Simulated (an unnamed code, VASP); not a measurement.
**GeS: VASP beside the unnamed code**

```
Ge S
1.0
    10.47000    0.00000    0.00000
     0.00000    3.64100    0.00000
     0.00000    0.00000    4.33997
Ge S
4 4
Direct
  0.62124 0.25000 0.36919
  0.87876 0.75000 0.86919
  0.12124 0.25000 0.13081
  0.37876 0.75000 0.63081
  0.85026 0.25000 0.49741
  0.64974 0.75000 0.99741
  0.35026 0.25000 0.00259
  0.14974 0.75000 0.50259
```

Change from the starting cell: z stretched by +1 %, ions relaxed.

Alike in both runs: functional PBE; k mesh 5 × 12 × 10; occupations fermi-dirac, width 0.02 eV; no spin polarisation.

The unnamed code relaxed the structure, and its values are those at the end. VASP's run is a single point on that final structure, the one shown.

|  | VASP | unnamed code |
| --- | --- | --- |
| version | VASP 6.6.1 | unnamed code |
| potentials or method | VASP PAW PBE potentials, release 64 (Ge_d, S) | plane-wave PAW, scalar-relativistic |
| plane-wave cutoff (eV) | 500 | 420 |
| valence electrons in the cell | 80 | 80 |

|  | VASP | unnamed code | unnamed code less VASP |
| --- | --- | --- | --- |
| gap on the k mesh at the Fermi level (eV) | 1.14 | 1.15 | +0.008 |
| pressure (GPa) | 1.5 | 1.6 | +0.10 |
| rms of the force components (eV/Å) | 0.004 | 0.006 | +0.0017 |

The unnamed code's warnings: stress scf threshold loose.

How long it took:

|  | VASP | unnamed code |
| --- | --- | --- |
| wall time | not given | 204 s |
| run on | 1 core | 1 thread |
| processor | virtual AMD Turin | Intel Xeon Platinum 8259CL (Skylake/Cascade Lake) |
| launch command | `mpirun -np 1 vasp_std > vasp.out` | `dft run input.yaml --threads 1 --pin off --max-ram 3072MiB --backend cpu --events-out ev --progress --plain --runs-dir out` |

Each time is that of a single run on a host shared with other jobs, which can slow it. The unnamed code's time covers its whole relaxation, of 3 steps. The unnamed code was a development build.
